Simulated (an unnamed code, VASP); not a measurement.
CdS in VASP and in the unnamed code

```
CELL_PARAMETERS angstrom
0.05456 2.91000 2.91000
2.96456 0.00000 2.96456
2.91000 2.91000 0.05456
ATOMIC_POSITIONS crystal
Cd 0.00000 0.00000 0.00000
S 0.75000 0.75000 0.75000
```

Change from the starting cell: strain +0.0375 x Voigt [0, 0, 0, 0, 1, 0], atoms carried along.

Alike in both runs: task single point; functional r2SCAN; k mesh 8 × 8 × 8; occupations gaussian, width 0.05 eV; no spin polarisation.

|  | VASP | unnamed code |
| --- | --- | --- |
| version | VASP 6.6.1 | unnamed code |
| potentials or method | VASP PAW PBE potentials, release 64 (Cd, S) | scalar-relativistic, plane waves, PAW |
| plane-wave cutoff (eV) | 520 | 500 |
| valence electrons in the cell | 18 | 26 |

```csv
,VASP,unnamed code,unnamed code less VASP
gap on the k mesh at the Fermi level (eV),1.54,1.54,+0.004
least direct gap on the mesh (eV),1.54,1.54,+0.004
pressure (GPa),2.4,2.1,-0.36
"traceless stress, the component that is largest in VASP (GPa)",-2.22,-2.17,+0.046
rms of the force components (eV/Å),0.166,0.161,-0.0051
```

VASP's potentials were made for PBE, not for r2SCAN. Atom by atom the forces differ by 0.005 eV/Å (rms over components). With one functional, cell and mesh, what is left measures potentials, basis and numerics. VASP's potentials hold 18 valence electrons a cell and the unnamed code's 26, so a difference there can come from the potentials and not from the codes.

Cost of the runs:

|  | VASP | unnamed code |
| --- | --- | --- |
| wall time | not given | 18 s |
| run on | 1 core | 1 thread |
| processor | Intel Xeon 8259CL | Arm Neoverse V1 |
| launch command | `mpirun -np 1 vasp_std > vasp.out` | `dft run input.yaml --threads 1 --pin off --max-ram 2560MiB --backend cpu --events-out ev --progress --plain --runs-dir out` |

Each time is that of a single run on a shared host, so it is rough. A run may also have computed things that aren't shown. The unnamed code was a development build.
